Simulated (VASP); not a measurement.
# CoSi (rocksalt type) (Fm-3m) in VASP: a series of runs

CoSi (rocksalt type) is run at these levels: PBE; tasks: single point.

Everything below comes from runs of VASP 6.6.1. Logs are shortened: lines on timing, memory, paths and dates and some standing lists are left out, and cuts for length are marked.

## 1. The cell of the first run

It takes space group Fm-3m (No. 225, cubic). Conventional cell: a = 3.976 Å, b = 3.976 Å, c = 3.976 Å, α = 90.00°, β = 90.00°, γ = 90.00°. Co (site symmetry m-3m) has 6 Si at 1.99 Å within 2.6 Å. Si (site symmetry m-3m) has 6 Co at 1.99 Å within 2.6 Å.

## 2. Single point, PBE (7.86 Å³/atom)

INCAR reads:

```
  PREC = Accurate
  ENCUT = 520
  EDIFF = 1E-6
  ISMEAR = -1
  SIGMA = 0.05
  LREAL = False
  LASPH = True
  NELM = 60
  ALGO = Normal
  ISIF = 2
  LWAVE = False
  LCHARG = False
  GGA = PE
  NBANDS = 14
```

KPOINTS reads:

```
Automatic mesh
0
Gamma
  17 17 17
```

POSCAR reads:

```
CoSi
1.0
    0.0000000000      1.9879248524      1.9879248524
    1.9879248524      0.0000000000      1.9879248524
    1.9879248524      1.9879248524      0.0000000000
Co Si
1 1
Direct
    0.0000000000      0.0000000000      0.0000000000
    0.5000000000      0.5000000000      0.5000000000
```

Potentials or basis: VASP PAW PBE potentials, release 64 (Co, Si).

Run with:

```sh
> cat potpaw_PBE.64/Co/POTCAR potpaw_PBE.64/Si/POTCAR > POTCAR
> mpirun -np 1 vasp_std > vasp.out
```

OUTCAR:

```text
PREC = Accurate
   ENCUT = 520
   EDIFF = 1E-6
   ISMEAR = -1
   LREAL = False
   LASPH = True
   NELM = 60
   ISIF = 2
   GGA = PE

 ion  position               nearest neighbor table
   1  0.000  0.000  0.000-   2 1.99   2 1.99   2 1.99   2 1.99   2 1.99   2 1.99
   2  0.500  0.500  0.500-   1 1.99   1 1.99   1 1.99   1 1.99   1 1.99   1 1.99

  LATTYP: Found a face centered cubic cell.
 ALAT       =     3.9758497048

  Lattice vectors:

 A1 = (   0.0000000000,   1.9879248524,   1.9879248524)
 A2 = (   1.9879248524,   0.0000000000,   1.9879248524)
 A3 = (   1.9879248524,   1.9879248524,   0.0000000000)

Analysis of symmetry for initial positions (statically):
=====================================================================
 Subroutine PRICEL returns:
 Original cell was already a primitive cell.

 Routine SETGRP: Setting up the symmetry group for a
 face centered cubic supercell.

 Subroutine GETGRP returns: Found 48 space group operations
 (whereof 48 operations were pure point group operations)
 out of a pool of 48 trial point group operations.

The static configuration has the point symmetry O_h .

Analysis of symmetry for dynamics (positions and initial velocities):
=====================================================================
 Subroutine PRICEL returns:
 Original cell was already a primitive cell.

 Routine SETGRP: Setting up the symmetry group for a
 face centered cubic supercell.

 Subroutine GETGRP returns: Found 48 space group operations
 (whereof 48 operations were pure point group operations)
 out of a pool of 48 trial point group operations.

The dynamic configuration has the point symmetry O_h .

 Subroutine INISYM returns: Found 48 space group operations
 (whereof 48 operations are pure point group operations),
 and found     1 'primitive' translations

----------------------------------------------------------------------------------------

                                     Primitive cell

  volume of cell :      15.7119

  direct lattice vectors                    reciprocal lattice vectors
     0.000000000  1.987924852  1.987924852    -0.251518562  0.251518562  0.251518562
     1.987924852  0.000000000  1.987924852     0.251518562 -0.251518562  0.251518562
     1.987924852  1.987924852  0.000000000     0.251518562  0.251518562 -0.251518562

  length of vectors
     2.811350287  2.811350287  2.811350287     0.435642928  0.435642928  0.435642928

  position of ions in fractional coordinates (direct lattice)
     0.000000000  0.000000000  0.000000000
     0.500000000  0.500000000  0.500000000

  ion indices of the primitive-cell ions
   primitive index   ion index
                 1           1
[... 80 lines left out ...]
   ISYM   =      2    0-nonsym 1-usesym 2-fastsym
   POTIM  = 0.5000    time-step for ionic-motion
   TEBEG  =    0.0;   TEEND  =   0.0 temperature during run
   PSTRESS=    0.0 pullay stress
   NELECT =      13.0000    total number of electrons
   NUPDOWN=      -1.0000    fix difference up-down
   EMIN   =  10.00;   EMAX   =-10.00  energy-range for DOS
   EFERMI =   0.00;   METHOD = LEGACY
   ISMEAR =    -1;   SIGMA  =   0.05  broadening in eV -4-tet -1-fermi 0-gaus
   EFERMI_NEDOS =   21; number of points for ismear=-14 and -15
   IALGO  =     38    algorithm
   IMIX   =      4    mixing-type and parameters
     AMIX     =   0.40;   BMIX     =  1.00
     AMIX_MAG =   1.60;   BMIX_MAG =  1.00
  volume/ion in A,a.u.               =       7.86        53.01
  Fermi-wavevector in a.u.,A,eV,Ry     =   1.536901  2.904322 32.137855  2.362066
  Thomas-Fermi vector in A             =   2.643485
   LORBIT       =      0    0 simple, 1 ext, 2 COOP (PROOUT), +10 PAW based schemes
   GGA     = PE    functional components
   LHFCALC =     F    Hartree Fock is set to
   AEXX    =    0.0000 exact exchange contribution
   IVDW    =     0    specifies the selected vdW correction
   LEPSILON=     F    determine dielectric tensor
   LRPA    =     F    only Hartree local field effects (RPA)
 non-spin polarized calculation
  energy-cutoff  :      520.00
  volume of cell :       15.71
 maximum number of plane-waves:       440
 NGX is ok and might be reduce to    24
   NGX = 11   NGY = 11   NGZ = 11

 number of electron      12.9999998 magnetization

 Free energy of the ion-electron system (eV)
  ---------------------------------------------------
  ext. energy  EPLUGINS =         0.00000000
  ---------------------------------------------------
  free energy    TOTEN  =        -8.01350417 eV

  energy without entropy =       -8.00742373  energy(sigma->0) =       -8.01046395

 E-fermi :  18.3317     XC(G=0): -14.5262

 val. band max:       18.3274821411   @ k =  -0.4118   0.4706   0.1176
 cond. band min:      18.3349053285   @ k =  -0.2353   0.4118   0.1765
 fundamental gap:      0.0074231874
 Fermi energy:        18.3317009613

 k-point     1 :       0.0000    0.0000    0.0000
  band No.  band energies     occupation
      1       1.6317      2.00000
      2      13.8570      2.00000
      3      13.8570      2.00000
      4      13.8570      2.00000
      5      14.3098      2.00000
      6      14.3098      2.00000
      7      25.5042      0.00000
      8      25.5042      0.00000
      9      25.5042      0.00000
     10      30.3788      0.00000
     11      31.5095      0.00000
     12      31.5095      0.00000
     13      31.5095      0.00000
     14      38.1245      0.00000
[... 377 lines left out ...]
      1       2.2757      2.00000
      2      13.3320      2.00000
      3      13.7821      2.00000
      4      13.9020      2.00000
      5      14.1895      2.00000
      6      14.5025      2.00000
      7      23.6510      0.00000
      8      24.8784      0.00000
      9      26.4976      0.00000
     10      29.0536      0.00000
     11      31.4628      0.00000
     12      31.5836      0.00000
     13      34.2130      0.00000
     14      34.8275      0.00000

 [... further k-points ...]
[... 5 lines left out ...]
  --------------------------------------------------------------------------------------
  -------------------------------------------------------------------------------------
  Total       21.2328091     21.2328091     21.2328091      0.0000000     -0.0000000      0.0000000
  in kB     2165.1508122   2165.1508122   2165.1508122      0.0000000     -0.0000000      0.0000000
  external PRESSURE =    2165.1508122 kB  Pullay stress =       0.0000000 kB

 VOLUME and BASIS-vectors are now :
 -----------------------------------------------------------------------------
  energy-cutoff  :      520.00
  volume of cell :       15.71
      direct lattice vectors                 reciprocal lattice vectors
     0.000000000  1.987924852  1.987924852    -0.251518562  0.251518562  0.251518562
     1.987924852  0.000000000  1.987924852     0.251518562 -0.251518562  0.251518562
     1.987924852  1.987924852  0.000000000     0.251518562  0.251518562 -0.251518562

 POSITION                                       TOTAL-FORCE (eV/Angst)
 -----------------------------------------------------------------------------------
      0.00000      0.00000      0.00000        -0.000000      0.000000     -0.000000
      1.98792      1.98792      1.98792         0.000000     -0.000000      0.000000
 -----------------------------------------------------------------------------------
    total drift:                                0.000000     -0.000000     -0.000000

  FREE ENERGIE OF THE ION-ELECTRON SYSTEM (eV)
  ---------------------------------------------------
  free  energy   TOTEN  =        -8.0135041662 eV

  energy  without entropy=       -8.0074237336  energy(sigma->0) =       -8.01046395
```

OSZICAR:

```text
N       E                     dE             d eps       ncg     rms          rms(c)
DAV:   1     0.532526313097E+02    0.53253E+02   -0.56089E+03  4796   0.106E+03
DAV:   2    -0.666940984312E+01   -0.59922E+02   -0.54549E+02  5358   0.207E+02
DAV:   3    -0.878642338335E+01   -0.21170E+01   -0.20996E+01  5280   0.413E+01
DAV:   4    -0.881086592149E+01   -0.24443E-01   -0.24433E-01  5462   0.416E+00
DAV:   5    -0.881151056606E+01   -0.64464E-03   -0.64463E-03  5530   0.677E-01    0.212E+01
DAV:   6    -0.877399631278E+01    0.37514E-01   -0.96200E+00  4788   0.519E+01    0.777E+00
DAV:   7    -0.811638795197E+01    0.65761E+00   -0.43968E+00  4812   0.363E+01    0.824E+00
DAV:   8    -0.801308601577E+01    0.10330E+00   -0.23516E-01  5902   0.696E+00    0.409E-01
DAV:   9    -0.801351506533E+01   -0.42905E-03   -0.44959E-03  5124   0.557E-01    0.258E-01
DAV:  10    -0.801350713556E+01    0.79298E-05   -0.22658E-04  6260   0.154E-01    0.431E-02
DAV:  11    -0.801350374651E+01    0.33890E-05   -0.22060E-05  5706   0.562E-02    0.183E-02
DAV:  12    -0.801350416621E+01   -0.41970E-06   -0.57697E-07  3702   0.590E-03
   1 F= -.80135042E+01 E0= -.80104639E+01  d E =-.608043E-02
```

Run time: 26 s. Hardware: 1 thread of Intel Xeon 8259CL, shared host; peak memory 0.17 GiB.

What came out:

* Free energy: -8.0135 eV
* Pressure: 216.5 GPa
* Band gap on the k mesh: zero (an odd number of electrons rules out a gap without spin polarisation)

Caveat: the cell stands under pressure; the run has no spin polarisation.

## 3. Single point, PBE

This run uses another cell than the first one, of 7.88 Å³/atom.

INCAR reads:

```
PREC = Accurate
ENCUT = 520
EDIFF = 1E-7
ISMEAR = -1
SIGMA = 0.05
LREAL = F
LASPH = T
NELM = 80
ALGO = Normal
ISIF = 2
LWAVE = F
LCHARG = F
GGA = PE
NBANDS = 14
```

KPOINTS is that of step 2.

POSCAR reads:

```
CoSi
1.0
    0.0000000000      1.9902439732      1.9902439732
    1.9902439732      0.0000000000      1.9902439732
    1.9902439732      1.9902439732      0.0000000000
Co Si
1 1
Direct
    0.0000000000      0.0000000000      0.0000000000
    0.5000000000      0.5000000000      0.5000000000
```

Potentials or basis: VASP PAW PBE potentials, release 64 (Co, Si).

Run with:

```sh
> cat potpaw_PBE.64/Co/POTCAR potpaw_PBE.64/Si/POTCAR > POTCAR
> mpirun -np 1 vasp_std > vasp.out
```

Run time: 33 s. Hardware: 1 thread of Intel Xeon 8259CL, shared host; peak memory 0.17 GiB.

The run converged. Its results:

- Free energy: -8.0874 eV
- Pressure: 213.4 GPa
- Band gap on the k mesh: zero (an odd number of electrons rules out a gap without spin polarisation)

Levels at points of the mesh, in eV from the Fermi level:
```tsv
k point	band 2	band 3	band 4	band 5	band 6	band 7	band 8	band 9	band 10	band 11
(0.00, 0.00, 0.00)	-4.45	-4.45	-4.45	-4.00	-4.00	7.15	7.15	7.15	12.05	13.16
```

Caveat: the cell stands under pressure; the run has no spin polarisation. Spin polarisation is off, so any magnetic state and its effect on volume and gap are missing.

## 4. Single point, PBE

This run uses another cell than the first one, of 7.89 Å³/atom.

INCAR reads:

```
SYSTEM = CoSi
PREC = Accurate ; ENCUT = 520
EDIFF = 1E-7 ; ISMEAR = -1
SIGMA = 0.05 ; LREAL = .FALSE.
LASPH = .TRUE. ; NELM = 80
ALGO = Normal ; ISIF = 2
LWAVE = .FALSE. ; LCHARG = .TRUE.
GGA = PE ; LELF = .TRUE.
LVHAR = .TRUE. ; NBANDS = 14
```

KPOINTS reads:

```
regular mesh
0
G
  17 17 17
  0 0 0
```

POSCAR reads:

```
CoSi
1.0
    0.0000000000      1.9903886549      1.9903886549
    1.9903886549      0.0000000000      1.9903886549
    1.9903886549      1.9903886549      0.0000000000
Co Si
1 1
Direct
    0.0000000000      0.0000000000      0.0000000000
    0.5000000000      0.5000000000      0.5000000000
```

Run with:

```sh
> cat potpaw_PBE.64/Co/POTCAR potpaw_PBE.64/Si/POTCAR > POTCAR
> mpirun -np 1 vasp_std > vasp.out
```

Wall time 46 s (1 thread of Intel Xeon 8259CL, shared host); peak memory 0.17 GiB.

It converged, with:

```yaml
Free_energy: -8.0920 eV
Pressure: 213.2 GPa
Band_gap_on_the_k_mesh: zero (an odd number of electrons rules out a gap without spin polarisation)
```

Levels at points of the mesh, in eV from the Fermi level:
```tsv
k point	band 3	band 4	band 5	band 6	band 7	band 8	band 9	band 10
(0.00, 0.00, 0.00)	-4.45	-4.45	-4.00	-4.00	7.15	7.15	7.15	12.05
```

Caveat: the cell stands under pressure; the run has no spin polarisation.
